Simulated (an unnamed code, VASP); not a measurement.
## Sn in VASP and in the unnamed code

```
CELL_PARAMETERS angstrom
-2.97883 2.97883 1.62035
2.97883 -2.97883 1.62035
2.97883 2.97883 -1.62035
ATOMIC_POSITIONS crystal
Sn 0.00000 0.00000 0.00000
Sn 0.75000 0.25000 0.50000
```

Alike in both runs: task single point; functional LDA; k mesh 9 × 9 × 9; occupations fermi-dirac, width 0.05 eV; no spin polarisation.

```csv
,VASP,unnamed code
version,VASP 6.6.1,unnamed code
potentials or method,"VASP PAW LDA potentials, release 64 (Sn_d)",unnamed-code PAW
plane-wave cutoff (eV),520,420
valence electrons in the cell,28,28
```

|  | VASP | unnamed code | unnamed code less VASP |
| --- | --- | --- | --- |
| gap on the k mesh at the Fermi level (eV) | none | none | - |
| pressure (GPa) | -4.5 | -4.5 | +0.03 |
| traceless stress, the component that is largest in VASP (GPa) | -0.14 | -0.14 | +0.001 |

LDA's correlation is that of Perdew and Zunger in VASP and of Perdew and Wang (1992) in the unnamed code. A gap of «none» marks a metal or a gap that the smearing closes.

Time and hardware:

|  | VASP | unnamed code |
| --- | --- | --- |
| wall time | not given | 3 s |
| run on | 1 core | 2 threads |
| processor | AMD EPYC 7R13 (Zen 3) | Arm Neoverse V2 |
| launch command | `mpirun -np 1 vasp_std > vasp.out` | `dft run input.yaml --threads 2 --pin off --max-ram 5632MiB --backend cpu --events-out ev --progress --plain --runs-dir out` |

Each run was timed once on a shared host, so it is rough. A run may also have computed things that aren't shown. The unnamed code was a development build.
